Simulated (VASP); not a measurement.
**CaS: elastic constants with revPBE**

CaS:

```
Ca S
1.0
     0.00000    2.78222    2.78222
     2.78222    0.00000    2.78222
     2.78222    2.78222    0.00000
Ca S
1 1
Direct
  0.00000 0.00000 0.00000
  0.50000 0.50000 0.50000
```

```json
{"Program": "VASP 6.6.1", "Task": "elastic constants", "Functional": "revPBE", "Potentials or basis": "VASP PAW PBE potentials, release 64 (Ca_sv, S)", "Cutoff": "500 eV", "k mesh": "6 × 6 × 6", "Occupations": "gaussian, width 0.01 eV", "Spin": "no spin polarisation", "Dipole correction": "no", "Ions in elastic constants": "relaxed", "Further INCAR settings": "ALGO = Normal; EDIFF = 1e-08; NBANDS = 15; IBRION = 6; POTIM = 0.015; NSW = 1; ISIF = 3"}
```

* Elastic constants C11, C12, C44: 182, 31, 34 GPa
* Voigt bulk modulus: 81 GPa
* Highest phonon frequency at Γ, LO-TO splitting left out: 258 cm⁻¹

Phonon frequencies in cm⁻¹ (negative: imaginary):
```tsv
q point	frequencies
(0.000, 0.000, 0.000)	0 0 0 258 258 258
```

Elastic tensor in Voigt notation (GPa, in the Cartesian axes of the cell as first typed):
```
182  31  31   0   0   0
 31 182  31   0   0   0
 31  31 182   0   0   0
  0   0   0  34   0   0
  0   0   0   0  34   0
  0   0   0   0   0  34
```

Clamped-ion elastic tensor (GPa):
```
182  31  31   0   0   0
 31 182  31   0   0   0
 31  31 182   0   0   0
  0   0   0  34   0   0
  0   0   0   0  34   0
  0   0   0   0   0  34
```

It took 11 min on 1 thread of Intel Xeon 8259CL, on a shared host, peak memory 0.22 GiB.

Note on the elastic constants: the cell is under a pressure of 7.3 GPa, the mean of the first three numbers on the first "in kB" line of OUTCAR. By convention, VASP's IBRION = 6 tables give the curvature of the energy in logarithmic strain, while the moduli and stability follow from the slopes of stress against strain. In a stressed cell the two differ by the pressure in the nine constants of the upper-left block (C11, C12, …, C33). So 7.3 GPa was added to those nine, and the others, such as C44, are unchanged. That makes C11 182 GPa in place of 175, and the Voigt bulk modulus 81 GPa in place of 74.

Caveat: the cell is under stress, which shifts elastic constants; the PAW data sets were made with another functional, which shifts forces and pressure a little.
